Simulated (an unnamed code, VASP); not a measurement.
## One calculation of Al2Ru, two programs

```
Al Ru
1.0
    -1.56042    1.56042    4.22181
     1.56042   -1.56042    4.22181
     1.56042    1.56042   -4.22181
Al Ru
2 1
Direct
  0.65920 0.65920 0.00000
  0.34080 0.34080 0.00000
  0.00000 0.00000 0.00000
```

Alike in both runs: task single point; functional PBEsol; k mesh 18 × 18 × 18; occupations gaussian, width 0.1 eV; no spin polarisation.

|  | VASP | unnamed code |
| --- | --- | --- |
| version | VASP 6.6.1 | unnamed code |
| potentials or method | VASP PAW PBE potentials, release 64 (Al, Ru_pv) | scalar-relativistic, plane waves, PAW |
| plane-wave cutoff (eV) | 520 | 420 |
| valence electrons in the cell | 20 | 22 |

VASP gave:

| Item | Value |
| --- | --- |
| gap on the k mesh at the Fermi level (eV) | none |
| pressure (GPa) | -0.3 |
| traceless stress, the component that is largest in VASP (GPa) | -0.45 |
| rms of the force components (eV/Å) | 0.023 |

Problem. Estimate the unnamed code's values.

Solution. gap on the k mesh at the Fermi level (eV): none; pressure (GPa): -0.4; traceless stress, the component that is largest in VASP (GPa): -0.47; rms of the force components (eV/Å): 0.023.

VASP's potentials were made for PBE, not for PBEsol. Atom by atom the forces differ by 0.000 eV/Å (rms over components). A gap of «none» marks a metal or a gap that the smearing closes. The functional is the same, so the differences come from potentials, cutoffs and numerics. VASP's potentials hold 20 valence electrons a cell and the unnamed code's 22, so a difference there can come from the potentials and not from the codes.

Time and hardware:

- unnamed code: 11 s of wall time on 1 thread of an Intel Xeon 6975P-C (Granite Rapids), started by `dft run input.yaml --threads 1 --pin off --max-ram 2560MiB --backend cpu --events-out ev --progress --plain --runs-dir out`.

Each run was timed once on a shared host, so it is rough. A time includes anything else that the run computed. The unnamed code was a development build. These times show the scale of the cost.
